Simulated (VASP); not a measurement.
# V (Im-3m) in VASP: notebook

V is run at these levels: PBE; tasks: single point.

Everything below comes from runs of VASP 6.6.1. Logs are shortened: lines on timing, memory, paths and dates and some standing lists are left out, and cuts for length are marked.

**1. The cell of the first run**

Symmetry: Im-3m, No. 229, cubic system. The conventional cell has a = 3.027 Å, b = 3.027 Å, c = 3.027 Å, α = 90.00°, β = 90.00°, γ = 90.00°. Within 3.5 Å of V (site symmetry m-3m) lie 14 V at 2.62 to 3.03 Å.

**2. Single point, PBE**

INCAR

```
PREC = Accurate
ENCUT = 500
EDIFF = 1E-6
ISMEAR = 0
SIGMA = 0.1
LREAL = F
LASPH = T
NELM = 120
ALGO = Normal
ISIF = 2
LWAVE = F
LCHARG = T
GGA = PE
LELF = T
LVHAR = T
NBANDS = 20
GGA_COMPAT = F
```

KPOINTS

```
regular mesh
0
Gamma
  8 8 8
```

POSCAR

```
V
1.0
    3.0273000000      0.0000000000      0.0000000000
    0.0000000000      3.0273000000      0.0000000000
    0.0000000000      0.0000000000      3.0273000000
V
2
Direct
    0.0000000000      0.0000000000      0.0000000000
    0.5000000000      0.5000000000      0.5000000000
```

Potentials or basis: VASP PAW PBE potentials, release 64 (V_sv).

Launch:

```
$ cat potpaw_PBE.64/V_sv/POTCAR > POTCAR
$ mpirun -np 1 vasp_std > vasp.out
```

OUTCAR:

```text
PREC = Accurate
   ENCUT = 500
   EDIFF = 1E-6
   ISMEAR = 0
   LREAL = F
   LASPH = T
   NELM = 120
   ISIF = 2
   GGA = PE

 ion  position               nearest neighbor table
   1  0.000  0.000  0.000-   2 2.62   2 2.62   2 2.62   2 2.62   2 2.62   2 2.62   2 2.62   2 2.62

   2  0.500  0.500  0.500-   1 2.62   1 2.62   1 2.62   1 2.62   1 2.62   1 2.62   1 2.62   1 2.62

  LATTYP: Found a simple cubic cell.
 ALAT       =     3.0273000000

  Lattice vectors:

 A1 = (   3.0273000000,   0.0000000000,   0.0000000000)
 A2 = (   0.0000000000,   3.0273000000,   0.0000000000)
 A3 = (   0.0000000000,   0.0000000000,   3.0273000000)

Analysis of symmetry for initial positions (statically):
=====================================================================
 Subroutine PRICEL returns following result:

  LATTYP: Found a body centered cubic cell.
 ALAT       =     3.0273000000

  Lattice vectors:

 A1 = (   1.5136500000,   1.5136500000,  -1.5136500000)
 A2 = (  -1.5136500000,   1.5136500000,   1.5136500000)
 A3 = (   1.5136500000,  -1.5136500000,   1.5136500000)

   2 primitive cells build up your supercell.

 Routine SETGRP: Setting up the symmetry group for a
 simple cubic supercell.

 Subroutine GETGRP returns: Found 48 space group operations
 (whereof 48 operations were pure point group operations)
 out of a pool of 48 trial point group operations.

The static configuration has the point symmetry O_h .

Analysis of symmetry for dynamics (positions and initial velocities):
=====================================================================
 Subroutine PRICEL returns following result:

  LATTYP: Found a body centered cubic cell.
 ALAT       =     3.0273000000

  Lattice vectors:

 A1 = (   1.5136500000,   1.5136500000,  -1.5136500000)
 A2 = (  -1.5136500000,   1.5136500000,   1.5136500000)
 A3 = (   1.5136500000,  -1.5136500000,   1.5136500000)

   2 primitive cells build up your supercell.

 Routine SETGRP: Setting up the symmetry group for a
 simple cubic supercell.

 Subroutine GETGRP returns: Found 48 space group operations
 (whereof 48 operations were pure point group operations)
 out of a pool of 48 trial point group operations.

The dynamic configuration has the point symmetry O_h .

 Subroutine INISYM returns: Found 48 space group operations
 (whereof 48 operations are pure point group operations),
 and found     2 'primitive' translations

----------------------------------------------------------------------------------------

                                     Primitive cell

  volume of cell :      13.8719

  direct lattice vectors                    reciprocal lattice vectors
     1.513650000  1.513650000 -1.513650000     0.330327354  0.330327354  0.000000000
    -1.513650000  1.513650000  1.513650000    -0.000000000  0.330327354  0.330327354
     1.513650000 -1.513650000  1.513650000     0.330327354  0.000000000  0.330327354

  length of vectors
     2.621718705  2.621718705  2.621718705     0.467153425  0.467153425  0.467153425

  position of ions in fractional coordinates (direct lattice)
     0.000000000  0.000000000  0.000000000

  ion indices of the primitive-cell ions
   primitive index   ion index
                 1           1

----------------------------------------------------------------------------------------

 KPOINTS: regular mesh

Automatic generation of k-mesh.
 Grid dimensions read from file:
 generate k-points for:    8    8    8

 Generating k-lattice:

  Cartesian coordinates                     Fractional coordinates (reciprocal lattice)
     0.041290919  0.000000000  0.000000000     0.125000000  0.000000000  0.000000000
     0.000000000  0.041290919  0.000000000     0.000000000  0.125000000  0.000000000
     0.000000000  0.000000000  0.041290919     0.000000000  0.000000000  0.125000000

  Length of vectors
     0.041290919  0.041290919  0.041290919

  Shift w.r.t. Gamma in fractional coordinates (k-lattice)
     0.000000000  0.000000000  0.000000000

 Subroutine IBZKPT returns following result:
 ===========================================

 Found     35 irreducible k-points:

 Following reciprocal coordinates:
            Coordinates               Weight
  0.000000  0.000000  0.000000      1.000000
  0.125000  0.000000  0.000000      6.000000
  0.250000  0.000000  0.000000      6.000000
  0.375000  0.000000  0.000000      6.000000
  0.500000  0.000000  0.000000      3.000000
  0.125000  0.125000  0.000000     12.000000
[... 16 lines left out ...]
  0.375000  0.375000  0.125000     24.000000
  0.500000  0.375000  0.125000     24.000000
 [... further k-points ...]
   k-points           NKPTS =     35   k-points in BZ     NKDIM =     35   number of bands    NBANDS=     20
   number of dos      NEDOS =    301   number of ions     NIONS =      2
   total plane-waves  NPLWV =  13824
   dimension x,y,z NGX =    24 NGY =   24 NGZ =   24
   dimension x,y,z NGXF=    48 NGYF=   48 NGZF=   48
   ions per type =               2
   NGX,Y,Z   is equivalent  to a cutoff of  13.18, 13.18, 13.18 a.u.
   NGXF,Y,Z  is equivalent  to a cutoff of  26.36, 26.36, 26.36 a.u.
 SYSTEM =  unknown system
   PREC   = accura    normal or accurate (medium, high low for compatibility)
   ISTART =      0    job   : 0-new  1-cont  2-samecut
   ICHARG =      2    charge: 1-file 2-atom 10-const
   ISPIN  =      1    spin polarized calculation?
   LNONCOLLINEAR =      F non collinear calculations
   LSORBIT =      F    spin-orbit coupling
   LASPH  =      T    aspherical Exc in radial PAW
   ENCUT  =  500.0 eV  36.75 Ry    6.06 a.u.   5.52  5.52  5.52*2*pi/ulx,y,z
   NELM   =    120;   NELMIN=  2; NELMDL= -5     # of ELM steps
   EDIFF  = 0.1E-05   stopping-criterion for ELM
   LREAL  =      F    real-space projection
[... 7 lines left out ...]
   TEBEG  =    0.0;   TEEND  =   0.0 temperature during run
   PSTRESS=    0.0 pullay stress
   NELECT =      26.0000    total number of electrons
   NUPDOWN=      -1.0000    fix difference up-down
   EMIN   =  10.00;   EMAX   =-10.00  energy-range for DOS
   EFERMI =   0.00;   METHOD = LEGACY
   ISMEAR =     0;   SIGMA  =   0.10  broadening in eV -4-tet -1-fermi 0-gaus
   EFERMI_NEDOS =   21; number of points for ismear=-14 and -15
   IALGO  =     38    algorithm
   IMIX   =      4    mixing-type and parameters
     AMIX     =   0.40;   BMIX     =  1.00
     AMIX_MAG =   1.60;   BMIX_MAG =  1.00
  volume/ion in A,a.u.               =      13.87        93.61
  Fermi-wavevector in a.u.,A,eV,Ry     =   1.602054  3.027443 34.920401  2.566577
  Thomas-Fermi vector in A             =   2.698935
   LORBIT       =      0    0 simple, 1 ext, 2 COOP (PROOUT), +10 PAW based schemes
   GGA     = PE    functional components
   LHFCALC =     F    Hartree Fock is set to
   AEXX    =    0.0000 exact exchange contribution
   IVDW    =     0    specifies the selected vdW correction
   LEPSILON=     F    determine dielectric tensor
   LRPA    =     F    only Hartree local field effects (RPA)
 non-spin polarized calculation
 Gauss-broadening in eV      SIGMA  =   0.10
  energy-cutoff  :      500.00
  volume of cell :       27.74
 maximum number of plane-waves:       739
 NGX is ok and might be reduce to    24

 number of electron      25.9999991 magnetization

 Free energy of the ion-electron system (eV)
  ---------------------------------------------------
  ext. energy  EPLUGINS =         0.00000000
  ---------------------------------------------------
  free energy    TOTEN  =       -17.97655433 eV

  energy without entropy =      -17.95315861  energy(sigma->0) =      -17.96485647

 E-fermi :   9.3491     XC(G=0): -12.7460

 val. band max:        9.3455836169   @ k =   0.2500   0.1250   0.0000
 cond. band min:       9.3528326987   @ k =   0.3750   0.3750   0.0000
 fundamental gap:      0.0072490818
 Fermi energy:         9.3491354873

 k-point     1 :       0.0000    0.0000    0.0000
  band No.  band energies     occupation
      1     -54.4109      2.00000
      2     -54.1133      2.00000
      3     -28.3188      2.00000
      4     -28.3188      2.00000
      5     -28.3188      2.00000
      6     -27.7573      2.00000
[... 12 lines left out ...]
     19      12.9257      0.00000
     20      19.2767      0.00000

 k-point     2 :       0.1250    0.0000    0.0000
  band No.  band energies     occupation
      1     -54.3977      2.00000
      2     -54.1227      2.00000
      3     -28.3196      2.00000
      4     -28.2962      2.00000
      5     -28.2962      2.00000
      6     -27.8017      2.00000
[... 12 lines left out ...]
     19      12.7897      0.00000
     20      18.0532      0.00000

 k-point     3 :       0.2500    0.0000    0.0000
  band No.  band energies     occupation
      1     -54.3611      2.00000
      2     -54.1504      2.00000
      3     -28.3122      2.00000
      4     -28.2323      2.00000
      5     -28.2323      2.00000
      6     -27.9177      2.00000
[... 12 lines left out ...]
     19      12.4099      0.00000
     20      15.8190      0.00000

 k-point     4 :       0.3750    0.0000    0.0000
  band No.  band energies     occupation
      1     -54.3084      2.00000
      2     -54.1942      2.00000
      3     -28.2751      2.00000
      4     -28.1380      2.00000
      5     -28.1380      2.00000
      6     -28.0626      2.00000
[... 12 lines left out ...]
     19      12.3218      0.00000
     20      13.9009      0.00000

 k-point     5 :       0.5000    0.0000    0.0000
  band No.  band energies     occupation
      1     -54.2494      2.00000
      2     -54.2494      2.00000
      3     -28.1911      2.00000
      4     -28.1911      2.00000
      5     -28.0292      2.00000
      6     -28.0292      2.00000
[... 12 lines left out ...]
     19      12.8101      0.00000
     20      12.8101      0.00000

 k-point     6 :       0.1250    0.1250    0.0000
  band No.  band energies     occupation
      1     -54.3854      2.00000
      2     -54.1312      2.00000
      3     -28.3570      2.00000
      4     -28.2751      2.00000
      5     -28.2397      2.00000
      6     -27.8815      2.00000
[... 12 lines left out ...]
     19      12.9794      0.00000
     20      18.2999      0.00000

 k-point     7 :       0.2500    0.1250    0.0000
  band No.  band energies     occupation
      1     -54.3512      2.00000
      2     -54.1564      2.00000
      3     -28.3791      2.00000
      4     -28.2155      2.00000
      5     -28.1545      2.00000
      6     -28.0180      2.00000
[... 12 lines left out ...]
     19      12.8291      0.00000
     20      16.2254      0.00000
[... 277 lines left out ...]
 k-point    20 :       0.2500    0.2500    0.1250
  band No.  band energies     occupation
      1     -54.3160      2.00000
      2     -54.1781      2.00000
      3     -28.4209      2.00000
      4     -28.2416      2.00000
      5     -28.2104      2.00000
      6     -27.9853      2.00000
[... 12 lines left out ...]
     19      12.6828      0.00000
     20      16.8810      0.00000

 k-point    21 :       0.3750    0.2500    0.1250
  band No.  band energies     occupation
      1     -54.2795      2.00000
      2     -54.2049      2.00000
      3     -28.4515      2.00000
      4     -28.3384      2.00000
      5     -28.1564      2.00000
      6     -27.9535      2.00000
[... 12 lines left out ...]
     19      12.5687      0.00000
     20      15.1246      0.00000

 k-point    22 :       0.5000    0.2500    0.1250
  band No.  band energies     occupation
      1     -54.2402      2.00000
      2     -54.2402      2.00000
      3     -28.4258      2.00000
      4     -28.4258      2.00000
      5     -28.0527      2.00000
      6     -28.0527      2.00000
[... 12 lines left out ...]
     19      13.5488      0.00000
     20      13.5488      0.00000

 k-point    23 :       0.3750    0.3750    0.1250
  band No.  band energies     occupation
      1     -54.2575      2.00000
      2     -54.2170      2.00000
      3     -28.5080      2.00000
      4     -28.4484      2.00000
      5     -28.1047      2.00000
      6     -27.9887      2.00000
[... 12 lines left out ...]
     19      13.2331      0.00000
     20      14.8830      0.00000

 k-point    24 :       0.5000    0.3750    0.1250
  band No.  band energies     occupation
      1     -54.2352      2.00000
      2     -54.2352      2.00000
      3     -28.5107      2.00000
      4     -28.5107      2.00000
      5     -28.0423      2.00000
      6     -28.0423      2.00000
[... 12 lines left out ...]
     19      13.9781      0.00000
     20      13.9781      0.00000

 [... further k-points ...]

------------------------ aborting loop because EDIFF is reached ----------------------------------------

  FORCE on cell =-STRESS in cart. coord.  units (eV):
  Direction    XX          YY          ZZ          XY          YZ          ZX
  --------------------------------------------------------------------------------------
  -------------------------------------------------------------------------------------
  Total       -0.8847413     -0.8847413     -0.8847413     -0.0000000     -0.0000000     -0.0000000
  in kB      -51.0928953    -51.0928953    -51.0928953     -0.0000000     -0.0000000     -0.0000000
  external PRESSURE =     -51.0928953 kB  Pullay stress =       0.0000000 kB

 VOLUME and BASIS-vectors are now :
 -----------------------------------------------------------------------------
  energy-cutoff  :      500.00
  volume of cell :       27.74
      direct lattice vectors                 reciprocal lattice vectors
     3.027300000  0.000000000  0.000000000     0.330327354  0.000000000  0.000000000
     0.000000000  3.027300000  0.000000000     0.000000000  0.330327354  0.000000000
     0.000000000  0.000000000  3.027300000     0.000000000  0.000000000  0.330327354

 POSITION                                       TOTAL-FORCE (eV/Angst)
 -----------------------------------------------------------------------------------
      0.00000      0.00000      0.00000        -0.000000     -0.000000     -0.000000
      1.51365      1.51365      1.51365         0.000000      0.000000      0.000000
 -----------------------------------------------------------------------------------
    total drift:                                0.000000      0.000000     -0.000000

  FREE ENERGIE OF THE ION-ELECTRON SYSTEM (eV)
  ---------------------------------------------------
  free  energy   TOTEN  =       -17.9765543268 eV

  energy  without entropy=      -17.9531586125  energy(sigma->0) =      -17.96485647
```

Run time: 6.7 s. Hardware: 1 thread of Intel Xeon 8481C, shared host; peak memory 0.14 GiB.

Results:

| Quantity | Value |
| --- | --- |
| Free energy | -17.9766 eV |
| Pressure | -5.1 GPa |
| Band gap on the k mesh | zero (bands 13 and 14 overlap by 2.63 eV) |

Levels at points of the mesh, in eV from the Fermi level:
```tsv
k point	band 11	band 12	band 13	band 14	band 15	band 16
(0.00, 0.00, 0.00)	-2.86	0.40	0.40	0.40	2.34	2.34
(0.50, 0.00, 0.00)	-0.52	-0.52	0.82	0.82	0.82	0.82
(0.50, 0.50, 0.00)	-1.08	-1.08	1.54	1.54	2.33	2.33
(0.50, 0.50, 0.50)	-1.09	-1.09	-1.09	-1.09	2.74	2.74
```

Caveat: the cell stands under tension.

**3. Single point, PBE, collinear spin, antiferromagnetic start**

INCAR

```
SYSTEM = V
PREC = Accurate ; ENCUT = 500
EDIFF = 1E-6 ; ISMEAR = 0
SIGMA = 0.1 ; LREAL = .False.
LASPH = .True. ; NELM = 200
ALGO = Normal ; ISIF = 2
LWAVE = .False. ; LCHARG = .False.
ISPIN = 2 ; MAGMOM = 2 -2
LORBIT = 11 ; LMAXMIX = 4
GGA = PE ; NBANDS = 24
GGA_COMPAT = .False.
```

KPOINTS

```
Automatic mesh
0
Gamma
  8 8 8
  0 0 0
```

POSCAR is that of step 2.

Potentials or basis: VASP PAW PBE potentials, release 64 (V_sv).

Launch:

```
$ cat potpaw_PBE.64/V_sv/POTCAR > POTCAR
$ mpirun -np 1 vasp_std > vasp.out
```

OUTCAR:

```text
SYSTEM = V
   PREC = Accurate
   ENCUT = 500
   EDIFF = 1E-6
   ISMEAR = 0
   LREAL = .False.
   LASPH = .True.
   NELM = 200
   ISIF = 2
   ISPIN = 2
   LORBIT = 11
   GGA = PE

 ion  position               nearest neighbor table
   1  0.000  0.000  0.000-   2 2.62   2 2.62   2 2.62   2 2.62   2 2.62   2 2.62   2 2.62   2 2.62

   2  0.500  0.500  0.500-   1 2.62   1 2.62   1 2.62   1 2.62   1 2.62   1 2.62   1 2.62   1 2.62

  LATTYP: Found a simple cubic cell.
 ALAT       =     3.0273000000

  Lattice vectors:

 A1 = (   3.0273000000,   0.0000000000,   0.0000000000)
 A2 = (   0.0000000000,   3.0273000000,   0.0000000000)
 A3 = (   0.0000000000,   0.0000000000,   3.0273000000)

Analysis of symmetry for initial positions (statically):
=====================================================================
 Subroutine PRICEL returns following result:

  LATTYP: Found a body centered cubic cell.
 ALAT       =     3.0273000000
[... 879 lines left out ...]
      4     -28.3189      1.00000
      5     -28.3189      1.00000
      6     -27.7573      1.00000
[... 637 lines left out ...]
     23      24.3191      0.00000
     24      24.3191      0.00000

 [... further k-points ...]

------------------------ aborting loop because EDIFF is reached ----------------------------------------

  FORCE on cell =-STRESS in cart. coord.  units (eV):
  Direction    XX          YY          ZZ          XY          YZ          ZX
  --------------------------------------------------------------------------------------
  -------------------------------------------------------------------------------------
  Total       -0.8865041     -0.8865041     -0.8865041     -0.0000000     -0.0000000     -0.0000000
  in kB      -51.1946914    -51.1946914    -51.1946914     -0.0000000     -0.0000000     -0.0000000
  external PRESSURE =     -51.1946914 kB  Pullay stress =       0.0000000 kB

 VOLUME and BASIS-vectors are now :
 -----------------------------------------------------------------------------
  energy-cutoff  :      500.00
  volume of cell :       27.74
      direct lattice vectors                 reciprocal lattice vectors
     3.027300000  0.000000000  0.000000000     0.330327354  0.000000000  0.000000000
     0.000000000  3.027300000  0.000000000     0.000000000  0.330327354  0.000000000
     0.000000000  0.000000000  3.027300000     0.000000000  0.000000000  0.330327354

 POSITION                                       TOTAL-FORCE (eV/Angst)
 -----------------------------------------------------------------------------------
      0.00000      0.00000      0.00000         0.000000      0.000000      0.000000
      1.51365      1.51365      1.51365         0.000000     -0.000000     -0.000000
 -----------------------------------------------------------------------------------
    total drift:                                0.000000      0.000000     -0.000000

  FREE ENERGIE OF THE ION-ELECTRON SYSTEM (eV)
  ---------------------------------------------------
  free  energy   TOTEN  =       -17.9765548111 eV

  energy  without entropy=      -17.9531588715  energy(sigma->0) =      -17.96485684

 total charge

# of ion       s       p       d       tot
------------------------------------------
    1        2.332   6.213   3.056  11.601
    2        2.332   6.213   3.056  11.601
--------------------------------------------------
tot          4.665  12.425   6.113  23.203

 magnetization (x)

# of ion       s       p       d       tot
------------------------------------------
    1       -0.000  -0.000  -0.000  -0.000
    2        0.000   0.000   0.000   0.000
--------------------------------------------------
tot          0.000   0.000   0.000   0.000
```

It took 27 s on 1 thread of Intel Xeon 8481C, shared host; peak memory 0.16 GiB.

What came out:

| Property | Result |
| --- | --- |
| Free energy | -17.9766 eV |
| Pressure | -5.1 GPa |
| Band gap on the k mesh | zero (filled and empty bands overlap) |
| Net moment | 0.00 μB per cell |
| Valence electrons inside the program's atomic spheres | V 11.60 |

Levels at points of the mesh, in eV from the Fermi level:
Spin up:
| k point | band 10 | band 11 | band 12 | band 13 | band 14 | band 15 | band 16 | band 17 |
| --- | --- | --- | --- | --- | --- | --- | --- | --- |
| (0.00, 0.00, 0.00) | -2.86 | -2.86 | 0.40 | 0.40 | 0.40 | 2.34 | 2.34 | 3.58 |
| (0.50, 0.00, 0.00) | -2.89 | -0.52 | -0.52 | 0.82 | 0.82 | 0.82 | 0.82 | 1.89 |
| (0.50, 0.50, 0.00) | -3.08 | -1.08 | -1.08 | 1.54 | 1.54 | 2.33 | 2.33 | 2.68 |
| (0.50, 0.50, 0.50) | -1.09 | -1.09 | -1.09 | -1.09 | -1.09 | 2.74 | 2.74 | 2.74 |
Spin down:
| k point | band 11 | band 12 | band 13 | band 14 | band 15 | band 16 |
| --- | --- | --- | --- | --- | --- | --- |
| (0.00, 0.00, 0.00) | -2.86 | 0.40 | 0.40 | 0.40 | 2.34 | 2.34 |
| (0.50, 0.00, 0.00) | -0.52 | -0.52 | 0.82 | 0.82 | 0.82 | 0.82 |
| (0.50, 0.50, 0.00) | -1.08 | -1.08 | 1.54 | 1.54 | 2.33 | 2.33 |
| (0.50, 0.50, 0.50) | -1.09 | -1.09 | -1.09 | -1.09 | 2.74 | 2.74 |

Caveat: the cell stands under tension; the moments typed at the start vanished in this run.
